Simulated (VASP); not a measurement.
# Hf3F in VASP: notebook

Hf3F is run at these levels: LDA; tasks: single point.

Everything below comes from runs of VASP 6.6.1. Logs are shortened: lines on timing, memory, paths and dates and some standing lists are left out, and cuts for length are marked.

## Step 1: The cell of the first run

The cell holds a slab with vacuum, 4 atoms: a = 3.083 Å, b = 3.083 Å, c = 21.093 Å, α = 90.00°, β = 90.00°, γ = 90.00°.

## Step 2: Single point, LDA

INCAR

```
SYSTEM = Hf3F
PREC     = Accurate       ! precision mode
ENCUT    = 520            ! plane-wave cutoff, eV
EDIFF    = 1E-6           ! SCF threshold, eV
ISMEAR   = 0              ! smearing method
SIGMA    = 0.1            ! smearing width, eV
LREAL    = .False.        ! projectors in reciprocal space
LASPH    = .True.         ! aspherical terms in the spheres
NELM     = 60             ! most SCF steps
ALGO     = Normal         ! electronic algorithm
ISIF     = 2              ! what is computed and relaxed
LWAVE    = .False.        ! write WAVECAR
LCHARG   = .False.        ! write CHGCAR
LDIPOL   = .True.       
IDIPOL   = 3            
DIPOL    = 0.5 0.5 0.321
GGA      = CA             ! functional
NBANDS   = 26             ! bands
```

KPOINTS

```
regular mesh
0
Gamma
  9 9 1
  0 0 0
```

POSCAR

```
Hf3F
1.0
    3.0829071749      0.0000000000      0.0000000000
    0.0000000000      3.0829071749      0.0000000000
    0.0000000000      0.0000000000     21.0927836031
Hf F
3 1
Direct
    0.5000000000      0.5000000000      0.1896383178
    0.0000000000      0.0000000000      0.2867330108
    0.5000000000      0.5000000000      0.3836754672
    1.0000000000      1.0000000000      0.4253958971
```

Potentials or basis: VASP PAW LDA potentials, release 64 (Hf_pv, F).

Command:

```
cat potpaw_LDA.64/Hf_pv/POTCAR potpaw_LDA.64/F/POTCAR > POTCAR
mpirun -np 1 vasp_std > vasp.out
```

OUTCAR:

```text
SYSTEM = Hf3F
   PREC = Accurate
   ENCUT = 520
   EDIFF = 1E-6
   ISMEAR = 0
   LREAL = .False.
   LASPH = .True.
   NELM = 60
   ISIF = 2
   GGA = CA

 ion  position               nearest neighbor table
   1  0.500  0.500  0.190-   2 2.99   2 2.99   2 2.99   2 2.99
   2  0.000  0.000  0.287-   3 2.99   3 2.99   3 2.99   3 2.99   1 2.99   1 2.99   1 2.99   1 2.99

   3  0.500  0.500  0.384-   4 2.35   4 2.35   4 2.35   4 2.35   2 2.99   2 2.99   2 2.99   2 2.99

   4  0.000  0.000  0.425-   3 2.35   3 2.35   3 2.35   3 2.35

  LATTYP: Found a simple tetragonal cell.
 ALAT       =     3.0829071749
 C/A-ratio  =     6.8418484263

  Lattice vectors:

 A1 = (   3.0829071749,   0.0000000000,   0.0000000000)
 A2 = (   0.0000000000,   3.0829071749,   0.0000000000)
 A3 = (   0.0000000000,   0.0000000000,  21.0927836031)

Analysis of symmetry for initial positions (statically):
=====================================================================
 Subroutine PRICEL returns:
 Original cell was already a primitive cell.

 Routine SETGRP: Setting up the symmetry group for a
 simple tetragonal supercell.

 Subroutine GETGRP returns: Found  8 space group operations
 (whereof  8 operations were pure point group operations)
 out of a pool of 16 trial point group operations.

The static configuration has the point symmetry C_4v.

Analysis of symmetry for dynamics (positions and initial velocities):
=====================================================================
 Subroutine PRICEL returns:
 Original cell was already a primitive cell.

 Routine SETGRP: Setting up the symmetry group for a
 simple tetragonal supercell.

 Subroutine GETGRP returns: Found  8 space group operations
 (whereof  8 operations were pure point group operations)
 out of a pool of 16 trial point group operations.

The dynamic configuration has the point symmetry C_4v.

 Subroutine INISYM returns: Found  8 space group operations
 (whereof  8 operations are pure point group operations),
 and found     1 'primitive' translations

----------------------------------------------------------------------------------------

                                     Primitive cell

  volume of cell :     200.4725

  direct lattice vectors                    reciprocal lattice vectors
     3.082907175  0.000000000  0.000000000     0.324369157  0.000000000  0.000000000
     0.000000000  3.082907175  0.000000000     0.000000000  0.324369157  0.000000000
     0.000000000  0.000000000 21.092783603     0.000000000  0.000000000  0.047409579

  length of vectors
     3.082907175  3.082907175 21.092783603     0.324369157  0.324369157  0.047409579

  position of ions in fractional coordinates (direct lattice)
     0.500000000  0.500000000  0.189638318
     0.000000000  0.000000000  0.286733011
     0.500000000  0.500000000  0.383675467
     0.000000000  0.000000000  0.425395897

  ion indices of the primitive-cell ions
   primitive index   ion index
                 1           1
                 2           2
                 3           3
                 4           4

----------------------------------------------------------------------------------------

 KPOINTS: regular mesh

Automatic generation of k-mesh.
 Grid dimensions read from file:
 generate k-points for:    9    9    1

 Generating k-lattice:

  Cartesian coordinates                     Fractional coordinates (reciprocal lattice)
     0.036041017  0.000000000  0.000000000     0.111111111  0.000000000  0.000000000
     0.000000000  0.036041017  0.000000000     0.000000000  0.111111111  0.000000000
     0.000000000  0.000000000  0.047409579     0.000000000  0.000000000  1.000000000

  Length of vectors
     0.036041017  0.036041017  0.047409579

  Shift w.r.t. Gamma in fractional coordinates (k-lattice)
     0.000000000  0.000000000  0.000000000

 Subroutine IBZKPT returns following result:
 ===========================================

 Found     15 irreducible k-points:

 Following reciprocal coordinates:
            Coordinates               Weight
  0.000000  0.000000  0.000000      1.000000
  0.111111  0.000000  0.000000      4.000000
  0.222222  0.000000  0.000000      4.000000
  0.333333  0.000000  0.000000      4.000000
  0.444444  0.000000  0.000000      4.000000
  0.111111  0.111111  0.000000      4.000000
  0.222222  0.111111  0.000000      8.000000
  0.333333  0.111111  0.000000      8.000000
  0.444444  0.111111  0.000000      8.000000
  0.222222  0.222222  0.000000      4.000000
  0.333333  0.222222  0.000000      8.000000
  0.444444  0.222222  0.000000      8.000000
  0.333333  0.333333  0.000000      4.000000
  0.444444  0.333333  0.000000      8.000000
  0.444444  0.444444  0.000000      4.000000
   k-points           NKPTS =     15   k-points in BZ     NKDIM =     15   number of bands    NBANDS=     26
   number of dos      NEDOS =    301   number of ions     NIONS =      4
   total plane-waves  NPLWV =  92160
   dimension x,y,z NGX =    24 NGY =   24 NGZ =  160
   dimension x,y,z NGXF=    48 NGYF=   48 NGZF=  320
   ions per type =               3   1
   NGX,Y,Z   is equivalent  to a cutoff of  12.94, 12.94, 12.61 a.u.
   NGXF,Y,Z  is equivalent  to a cutoff of  25.88, 25.88, 25.22 a.u.
 SYSTEM =  Hf3F
   PREC   = accura    normal or accurate (medium, high low for compatibility)
   ISTART =      0    job   : 0-new  1-cont  2-samecut
   ICHARG =      2    charge: 1-file 2-atom 10-const
   ISPIN  =      1    spin polarized calculation?
   LNONCOLLINEAR =      F non collinear calculations
   LSORBIT =      F    spin-orbit coupling
   LASPH  =      T    aspherical Exc in radial PAW
   ENCUT  =  520.0 eV  38.22 Ry    6.18 a.u.   5.73  5.73 39.22*2*pi/ulx,y,z
   NELM   =     60;   NELMIN=  2; NELMDL= -5     # of ELM steps
   EDIFF  = 0.1E-05   stopping-criterion for ELM
   LREAL  =      F    real-space projection
   EDIFFG = 0.1E-04   stopping-criterion for IOM
   NSW    =      0    number of steps for IOM
   IBRION =     -1    ionic relax: 0-MD 1-quasi-New 2-CG
   NFREE  =      0    steps in history (QN), initial steepest desc. (CG)
   ISIF   =      2    stress and relaxation
   ISYM   =      2    0-nonsym 1-usesym 2-fastsym
   POTIM  = 0.5000    time-step for ionic-motion
   TEBEG  =    0.0;   TEEND  =   0.0 temperature during run
   PSTRESS=    0.0 pullay stress
   NELECT =      37.0000    total number of electrons
   NUPDOWN=      -1.0000    fix difference up-down
   EMIN   =  10.00;   EMAX   =-10.00  energy-range for DOS
   EFERMI =   0.00;   METHOD = LEGACY
   ISMEAR =     0;   SIGMA  =   0.10  broadening in eV -4-tet -1-fermi 0-gaus
   EFERMI_NEDOS =   21; number of points for ismear=-14 and -15
   IALGO  =     38    algorithm
   IMIX   =      4    mixing-type and parameters
     AMIX     =   0.40;   BMIX     =  1.00
     AMIX_MAG =   1.60;   BMIX_MAG =  1.00
  volume/ion in A,a.u.               =      50.12       338.21
  Fermi-wavevector in a.u.,A,eV,Ry     =   0.932088  1.761392 11.820591  0.868789
  Thomas-Fermi vector in A             =   2.058650
   LORBIT       =      0    0 simple, 1 ext, 2 COOP (PROOUT), +10 PAW based schemes
   GGA     = CA    functional components
   LHFCALC =     F    Hartree Fock is set to
   AEXX    =    0.0000 exact exchange contribution
   IVDW    =     0    specifies the selected vdW correction
   LEPSILON=     F    determine dielectric tensor
   LRPA    =     F    only Hartree local field effects (RPA)
 non-spin polarized calculation
 Gauss-broadening in eV      SIGMA  =   0.10
  energy-cutoff  :      520.00
  volume of cell :      200.47
 maximum number of plane-waves:      5418
 NGX is ok and might be reduce to    24

 dipolmoment           0.000000      0.000000      0.045675 electrons x Angstroem

 number of electron      37.0000010 magnetization

 dipolmoment           0.000000      0.000000     -0.068836 electrons x Angstroem

 Free energy of the ion-electron system (eV)
  ---------------------------------------------------
  ext. energy  EPLUGINS =         0.00000000
  ---------------------------------------------------
  free energy    TOTEN  =       -36.52518387 eV

  energy without entropy =      -36.49608617  energy(sigma->0) =      -36.51063502

 E-fermi :  -0.2398     XC(G=0):  -4.9342

 val. band max:       -0.2765023153   @ k =   0.3333   0.0000   0.0000
 cond. band min:      -0.2144132366   @ k =   0.4444   0.4444   0.0000
 fundamental gap:      0.0620890787
 Fermi energy:        -0.2398241098

 k-point     1 :       0.0000    0.0000    0.0000
  band No.  band energies     occupation
      1     -31.6066      2.00000
      2     -31.2507      2.00000
      3     -31.2507      2.00000
      4     -30.8987      2.00000
      5     -30.3909      2.00000
      6     -30.3909      2.00000
[... 18 lines left out ...]
     25       2.9680      0.00000
     26       2.9680      0.00000

 k-point     2 :       0.1111    0.0000    0.0000
  band No.  band energies     occupation
      1     -31.5940      2.00000
      2     -31.3612      2.00000
      3     -31.2413      2.00000
      4     -30.8877      2.00000
      5     -30.4739      2.00000
      6     -30.3820      2.00000
[... 18 lines left out ...]
     25       2.5947      0.00000
     26       2.6772      0.00000

 k-point     3 :       0.2222    0.0000    0.0000
  band No.  band energies     occupation
      1     -31.6495      2.00000
      2     -31.5283      2.00000
      3     -31.2174      2.00000
      4     -30.8736      2.00000
      5     -30.6596      2.00000
      6     -30.3594      2.00000
[... 311 lines left out ...]
 k-point    14 :       0.4444    0.3333    0.0000
  band No.  band energies     occupation
      1     -31.8496      2.00000
      2     -31.6514      2.00000
      3     -31.3865      2.00000
      4     -30.9209      2.00000
      5     -30.8085      2.00000
      6     -30.7037      2.00000
[... 18 lines left out ...]
     25       3.6609      0.00000
     26       4.0521      0.00000

 k-point    15 :       0.4444    0.4444    0.0000
  band No.  band energies     occupation
      1     -31.7905      2.00000
      2     -31.7760      2.00000
      3     -31.3553      2.00000
      4     -30.9079      2.00000
      5     -30.9035      2.00000
      6     -30.6871      2.00000
[... 18 lines left out ...]
     25       4.9235      0.00000
     26       5.1640      0.00000

------------------------ aborting loop because EDIFF is reached ----------------------------------------

 vacuum level on the upper side and lower side of the slab       (xc-potential included)        -0.797         0.502

  FORCE on cell =-STRESS in cart. coord.  units (eV):
  Direction    XX          YY          ZZ          XY          YZ          ZX
  --------------------------------------------------------------------------------------
  -------------------------------------------------------------------------------------
  Total       -0.7366591     -0.7366591      2.3895208      0.0000000      0.0000000      0.0000000
  in kB       -5.8873835     -5.8873835     19.0970641      0.0000000      0.0000000      0.0000000
  external PRESSURE =       2.4407657 kB  Pullay stress =       0.0000000 kB

 VOLUME and BASIS-vectors are now :
 -----------------------------------------------------------------------------
  energy-cutoff  :      520.00
  volume of cell :      200.47
      direct lattice vectors                 reciprocal lattice vectors
     3.082907175  0.000000000  0.000000000     0.324369157  0.000000000  0.000000000
     0.000000000  3.082907175  0.000000000     0.000000000  0.324369157  0.000000000
     0.000000000  0.000000000 21.092783603     0.000000000  0.000000000  0.047409579

 POSITION                                       TOTAL-FORCE (eV/Angst)
 -----------------------------------------------------------------------------------
      1.54145      1.54145      4.00000         0.000000     -0.000000      0.231512
      0.00000      0.00000      6.04800         0.000000      0.000000     -1.310864
      1.54145      1.54145      8.09278         0.000000      0.000000      0.271211
      0.00000      0.00000      8.97278         0.000000      0.000000      0.808141
 -----------------------------------------------------------------------------------
    total drift:                                0.000000      0.000000      0.000328

  FREE ENERGIE OF THE ION-ELECTRON SYSTEM (eV)
  ---------------------------------------------------
  free  energy   TOTEN  =       -36.5251838696 eV

  energy  without entropy=      -36.4960861678  energy(sigma->0) =      -36.51063502

 vacuum level on the upper side and lower side of the slab         2.453         3.769
```

Wall time 2.5 min (1 thread of Intel Xeon Platinum 8488C (Sapphire Rapids), shared host); peak memory 0.26 GiB.

Results:

```
Free energy            : -36.5252 eV
Largest force          : 1.311 eV/Å
Band gap on the k mesh : zero (an odd number of electrons rules out a gap without spin polarisation)
```

Forces on the atoms (eV/Å):
```
Hf   0.000  0.000  0.232
Hf   0.000  0.000 -1.311
Hf   0.000  0.000  0.271
F    0.000  0.000  0.808
```

Levels at points of the mesh, in eV from the Fermi level:
```csv
k point,band 15,band 16,band 17,band 18,band 19,band 20,band 21,band 22
"(0.00, 0.00, 0.00)",-4.04,-2.77,-1.91,-1.47,0.03,0.66,0.72,1.58
```

Caveat: spin-orbit coupling is left out, which moves the levels of the heavy elements.

## Step 3: Single point, LDA

INCAR

```
PREC = Accurate ; ENCUT = 520
EDIFF = 1E-6 ; ISMEAR = 0
SIGMA = 0.1 ; LREAL = F
LASPH = T ; NELM = 100
ALGO = Normal ; ISIF = 2
LWAVE = F ; LCHARG = F
LDIPOL = T ; IDIPOL = 3
DIPOL = 0.5 0.5 0.334 ; NBANDS = 26
```

KPOINTS

```
regular mesh
0
Gamma
  9 9 1
```

Edit POSCAR of step 2 so:

```diff
@@ -11,2 +11,2 @@
     0.5000000000      0.5000000000      0.3836754672
-    1.0000000000      1.0000000000      0.4253958971
+    1.0000000000      1.0000000000      0.4756500513
```

Potentials or basis: VASP PAW LDA potentials, release 64 (Hf_pv, F).

Command:

```
cat potpaw_LDA.64/Hf_pv/POTCAR potpaw_LDA.64/F/POTCAR > POTCAR
mpirun -np 1 vasp_std > vasp.out
```

OUTCAR:

```text
PREC = Accurate
   ENCUT = 520
   EDIFF = 1E-6
   ISMEAR = 0
   LREAL = F
   LASPH = T
   NELM = 100
   ISIF = 2

 ion  position               nearest neighbor table
   1  0.500  0.500  0.190-   2 2.99   2 2.99   2 2.99   2 2.99
   2  0.000  0.000  0.287-   3 2.99   3 2.99   3 2.99   3 2.99   1 2.99   1 2.99   1 2.99   1 2.99

   3  0.500  0.500  0.384-   2 2.99   2 2.99   2 2.99   2 2.99
   4  0.000  0.000  0.476-

  LATTYP: Found a simple tetragonal cell.
 ALAT       =     3.0829071749
[... 629 lines left out ...]
  --------------------------------------------------------------------------------------
  -------------------------------------------------------------------------------------
  Total       -2.9596424     -2.9596424     -5.2405357      0.0000000     -0.0000000      0.0000000
  in kB      -23.6534788    -23.6534788    -41.8823915      0.0000000     -0.0000000      0.0000000
  external PRESSURE =     -29.7297830 kB  Pullay stress =       0.0000000 kB

 VOLUME and BASIS-vectors are now :
 -----------------------------------------------------------------------------
  energy-cutoff  :      520.00
  volume of cell :      200.47
      direct lattice vectors                 reciprocal lattice vectors
     3.082907175  0.000000000  0.000000000     0.324369157  0.000000000  0.000000000
     0.000000000  3.082907175  0.000000000     0.000000000  0.324369157  0.000000000
     0.000000000  0.000000000 21.092783603     0.000000000  0.000000000  0.047409579

 POSITION                                       TOTAL-FORCE (eV/Angst)
 -----------------------------------------------------------------------------------
      1.54145      1.54145      4.00000         0.000000      0.000000      0.110777
      0.00000      0.00000      6.04800         0.000000      0.000000     -0.737262
      1.54145      1.54145      8.09278         0.000000      0.000000      3.858141
      0.00000      0.00000     10.03278         0.000000      0.000000     -3.231656
 -----------------------------------------------------------------------------------
    total drift:                                0.000000      0.000000      0.000283

  FREE ENERGIE OF THE ION-ELECTRON SYSTEM (eV)
  ---------------------------------------------------
  free  energy   TOTEN  =       -35.1761555936 eV

  energy  without entropy=      -35.1408377076  energy(sigma->0) =      -35.15849665

 vacuum level on the upper side and lower side of the slab         6.197         1.429
```

Run time: 95 s. Hardware: 1 thread of Intel Xeon Platinum 8488C (Sapphire Rapids), shared host; peak memory 0.27 GiB.

What came out:

| Quantity | Value |
| --- | --- |
| Free energy | -35.1762 eV |
| Largest force | 3.858 eV/Å |
| Band gap on the k mesh | zero (an odd number of electrons rules out a gap without spin polarisation) |

Forces on the atoms (eV/Å):
```
Hf   0.000  0.000  0.111
Hf   0.000  0.000 -0.737
Hf   0.000  0.000  3.858
F    0.000  0.000 -3.232
```

Caveat: spin-orbit coupling is left out, which moves the levels of the heavy elements.

The gap in the log of VASP goes by the Fermi energy; the results here count the filled bands.